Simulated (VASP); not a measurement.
Wanted: the native input for a VASP 6.6.1 run.

```yaml
Task: single point
Functional: PBE
Potentials_or_basis: VASP PAW PBE potentials, release 64 (Mo_sv, S, Zr_sv)
Cutoff: 400 eV
k_mesh: 1 × 1 × 1
Occupations: fermi-dirac, width 0.01 eV
Spin: no spin polarisation
Dipole_correction: no
Further_INCAR_settings: LREAL = Auto; ALGO = Normal; EDIFF = 1e-06; NBANDS = 871
```

The structure of ZrMo59S119 (a cell with a defect) lies in POSCAR:

```
ZrMo59S119
1.0
   15.6116446600      0.0000001400      0.0000000000
   -0.0000001500     16.2240970400      0.0000000000
    0.0000000000      0.0000000000     12.0827026900
Mo S Zr
59 119 1
Direct
   -0.0006159483      0.2218845826      0.2512019105
    0.1000799110      0.0548341140      0.2511817164
   -0.0002349518      0.1111709943      0.7510504258
    0.0995238539      0.2777463038      0.7509562416
   -0.0000194032      0.5558190374      0.2508856733
    0.0980498270      0.3880465564      0.2507845370
   -0.0004203230      0.4444467376      0.7509033560
    0.0998132564      0.6110232799      0.7507978333
    0.0015701186      0.8888487269      0.2512130835
    0.1009430552      0.7217897524      0.2507813093
   -0.0000888365      0.7777988488      0.7508677680
    0.0998930078      0.9443421688      0.7509508620
    0.1984520594      0.2207475685      0.2510742901
    0.2994183579      0.0551887699      0.2509088470
    0.1996721732      0.1110278105      0.7509714699
    0.2995722196      0.2777357622      0.7508512982
    0.1975139808      0.5551189660      0.2489848569
    0.2976881782      0.3858145660      0.2497998236
    0.1995278611      0.4442927057      0.7508042888
    0.3001567224      0.6109437668      0.7505343161
    0.2010099641      0.8886368182      0.2507622738
    0.3021682347      0.7210340846      0.2493051495
    0.2000993607      0.7776328594      0.7506433149
    0.2999495084      0.9444362864      0.7508381388
    0.3982917347      0.2203564818      0.2510627033
    0.5002362133      0.0561826601      0.2508440436
    0.3997389867      0.1113114609      0.7508484842
    0.4996074540      0.2780747008      0.7507023249
    0.3912353385      0.5525977146      0.2468378207
    0.4971815095      0.3864856032      0.2497908852
    0.3996922940      0.4446621545      0.7505393646
    0.4998160195      0.6112549688      0.7506802272
    0.3994109698      0.8908070451      0.2489883329
    0.4987329829      0.7307195526      0.2469373017
    0.4002488689      0.7776835230      0.7505521929
    0.4999611708      0.9448391422      0.7508007300
    0.5999015630      0.2212775791      0.2510358053
    0.7013150918      0.0565812014      0.2510834768
    0.5997700576      0.1115769285      0.7508756305
    0.6996208458      0.2781380616      0.7508779478
    0.6991797659      0.3861925189      0.2497819468
    0.5995266527      0.4447789543      0.7507427132
    0.6995843378      0.6113904446      0.7507429615
    0.6025236507      0.8915649900      0.2497947750
    0.7015997576      0.7255629619      0.2497317097
    0.5998024116      0.7779316707      0.7505574070
    0.6999475955      0.9448387090      0.7508893691
    0.8003042796      0.2218008114      0.2511923928
    0.9011356788      0.0557335716      0.2512618309
    0.7998382802      0.1114609265      0.7510026716
    0.8996379528      0.2779787290      0.7509796635
    0.8021707102      0.5576759597      0.2497309648
    0.8988025518      0.3892159828      0.2508739210
    0.7995893026      0.4446792244      0.7507923709
    0.8996781824      0.6112595881      0.7508409528
    0.8022092103      0.8909468954      0.2510758626
    0.9019974138      0.7230926223      0.2509444350
    0.7998181735      0.7779815947      0.7507462720
    0.8999060283      0.9445689850      0.7509838844
   -0.0004451143      0.2222621075      0.6208647347
    0.0997002585      0.0554795120      0.6208947776
    0.0005298620      0.1109996443      0.3816110616
    0.0988386602      0.2772248573      0.3813136943
   -0.0004326877      0.2223058079      0.8811604716
    0.0997488761      0.0554324832      0.8811423465
    0.0004804757      0.1109809067      0.1208460588
    0.0987067074      0.2769034834      0.1207908559
   -0.0003340402      0.5555622589      0.6208143321
    0.0994583269      0.3888016677      0.6207217203
   -0.0013353451      0.4444030372      0.3811108423
    0.0994715243      0.6107577489      0.3812015505
   -0.0002945825      0.5556487968      0.8809229419
    0.0994832442      0.3888467858      0.8810940129
   -0.0014225877      0.4443407841      0.1206943544
    0.0986657156      0.6112288383      0.1195940211
   -0.0001020947      0.8889278069      0.6208165667
    0.0999348975      0.7221782486      0.6207618604
    0.0018962202      0.7779020902      0.3815102563
    0.1012781918      0.9437206242      0.3814780615
   -0.0000783945      0.8888574177      0.8810945923
    0.1000562172      0.7222214560      0.8808647596
    0.0018026363      0.7781166476      0.1206763948
    0.1010279299      0.9438527117      0.1207610613
    0.1994819317      0.2221274912      0.6208931224
    0.2997556062      0.0556103034      0.6208542238
    0.1993449815      0.1101359273      0.3816320006
    0.2980208775      0.2755883392      0.3814504187
    0.1995559790      0.2221620077      0.8810058704
    0.2998147287      0.0555550769      0.8809658959
    0.1991820263      0.1101631091      0.1205880867
    0.2980373396      0.2747421904      0.1200128015
    0.1998052833      0.5554048370      0.6207638467
    0.2995600502      0.3888401889      0.6207260240
    0.1983497661      0.4434011923      0.3794866196
    0.2974080049      0.6088535426      0.3799243528
    0.1998976502      0.5554600019      0.8807425187
    0.2996303823      0.3889025036      0.8808155984
    0.1975606756      0.4425748289      0.1202654768
    0.2975707680      0.6108489695      0.1162285489
    0.1999550465      0.8888502661      0.6207705505
    0.3002299380      0.7220895517      0.6204841079
    0.2022769020      0.7766256538      0.3798204853
    0.3001544196      0.9447293073      0.3812618847
    0.2000075073      0.8886818746      0.8809204590
    0.3002488341      0.7220679172      0.8805947869
    0.2014424607      0.7770736295      0.1211550129
    0.2993031960      0.9452897083      0.1194866775
    0.3996011419      0.2223603529      0.6206944913
    0.4998440061      0.0559509061      0.6207099680
    0.3995400967      0.1100819934      0.3814680472
    0.4985979511      0.2761207554      0.3803014208
    0.3996999143      0.2223911713      0.8809833589
    0.4998283767      0.0559536798      0.8810239127
    0.3994653448      0.1102938388      0.1205087171
    0.4984285263      0.2752190719      0.1212811436
    0.4002823674      0.5558184176      0.6199548389
    0.4996603643      0.3891101560      0.6204391677
    0.3969070653      0.4423002357      0.3790853021
    0.4001700154      0.5557331124      0.8813624959
    0.4994787691      0.3891391252      0.8808123706
    0.3976348554      0.4411709895      0.1183362727
    0.4923928426      0.6151777758      0.3561133722
    0.4000775235      0.8890584116      0.6207789095
    0.5000075443      0.7219164741      0.6199710605
    0.4009983736      0.7808091823      0.3798780884
    0.5008626773      0.9451658168      0.3795284977
    0.4000913593      0.8889440755      0.8807733893
    0.5000210598      0.7220396859      0.8813658892
    0.3992761335      0.7795220229      0.1162837517
    0.5011224193      0.9462768801      0.1202254195
    0.5996962676      0.2226305049      0.6206642829
    0.6998585509      0.0560176569      0.6209000745
    0.6004437854      0.1109890376      0.3814241828
    0.7000286183      0.2766491035      0.3812351523
    0.5995787271      0.2226872723      0.8810548660
    0.6997827741      0.0559886260      0.8810016495
    0.6006149397      0.1111579222      0.1206837607
    0.7002903460      0.2756998365      0.1204171813
    0.5995403615      0.5558949687      0.6202150456
    0.6995334122      0.3892142587      0.6206580756
    0.5986722264      0.4412414385      0.3808276276
    0.7025160597      0.6138062338      0.3809310812
    0.5994070636      0.5559646798      0.8813908836
    0.6995636460      0.3892288666      0.8809461983
    0.5981457604      0.4365723343      0.1140846577
    0.7064636259      0.6165306381      0.1140455936
    0.5999731827      0.8892737685      0.6207587154
    0.6998703433      0.7224682442      0.6204761627
    0.6011586429      0.7808729746      0.3791759276
    0.7020961200      0.9463591634      0.3814726819
    0.5999243730      0.8891771222      0.8808192400
    0.6997408887      0.7225745675      0.8807997907
    0.6024547267      0.7807873612      0.1183163268
    0.7028503006      0.9467998042      0.1199643852
    0.7996858310      0.2225367538      0.6208303881
    0.8998107704      0.0557256205      0.6209364902
    0.8012886079      0.1114524206      0.3816109788
    0.8995931785      0.2782584980      0.3812504634
    0.7996213279      0.2225727496      0.8811167727
    0.8997866858      0.0556967128      0.8811384566
    0.8014080060      0.1114446544      0.1208208989
    0.8996401947      0.2779969734      0.1209704515
    0.7995962857      0.5558300019      0.6206759524
    0.8995386690      0.3890403181      0.6206912636
    0.7980484656      0.4455203806      0.3788789741
    0.9010230119      0.6119825251      0.3812435941
    0.7996240214      0.5558056554      0.8808984441
    0.8995118301      0.3890999825      0.8811277802
    0.7987474311      0.4450453465      0.1214637186
    0.9018630259      0.6122873186      0.1201599540
    0.7999254022      0.8891965977      0.6208017521
    0.8998274951      0.7223595769      0.6207236239
    0.8019144933      0.7796055988      0.3803116006
    0.9021351336      0.9450204123      0.3816972178
    0.7998922859      0.8890770224      0.8810156364
    0.8997727923      0.7223972986      0.8809992493
    0.8026881466      0.7802747269      0.1212530042
    0.9022035441      0.9451443637      0.1207603164
    0.6012011731      0.5549886625      0.2422316493
```

These files were run (other wordings do the same):

INCAR

```
SYSTEM = ZrMo59S119
ALGO = Normal
EDIFF = 1E-6
ENCUT = 400
GGA = PE
GGA_COMPAT = .False.
ISIF = 2
ISMEAR = -1
LASPH = .True.
LCHARG = .False.
LREAL = Auto
LUSENCCL = .False.
LWAVE = .False.
NBANDS = 871
NELM = 120
PREC = Accurate
SIGMA = 0.01
```

KPOINTS

```
k-points
0
Gamma
  1 1 1
  0 0 0
```

Potentials or basis: VASP PAW PBE potentials, release 64 (Mo_sv, S, Zr_sv).

Command:

```sh
$ cat potpaw_PBE.64/Mo_sv/POTCAR potpaw_PBE.64/S/POTCAR potpaw_PBE.64/Zr_sv/POTCAR > POTCAR
$ mpirun -np 1 vasp_gam > vasp.out
```

Results of the run:

```json
{
  "Pressure": "6.2 GPa",
  "Largest force": "1.453 eV/Å"
}
```

Caveat: the k points lie up to 0.52 Å⁻¹ apart.

Run time: 5.9 min on 1 × NVIDIA H100 80GB with 1 thread of AMD EPYC 7R13 Processor (Zen 3), with other jobs on the host, peak memory 2.5 GiB.
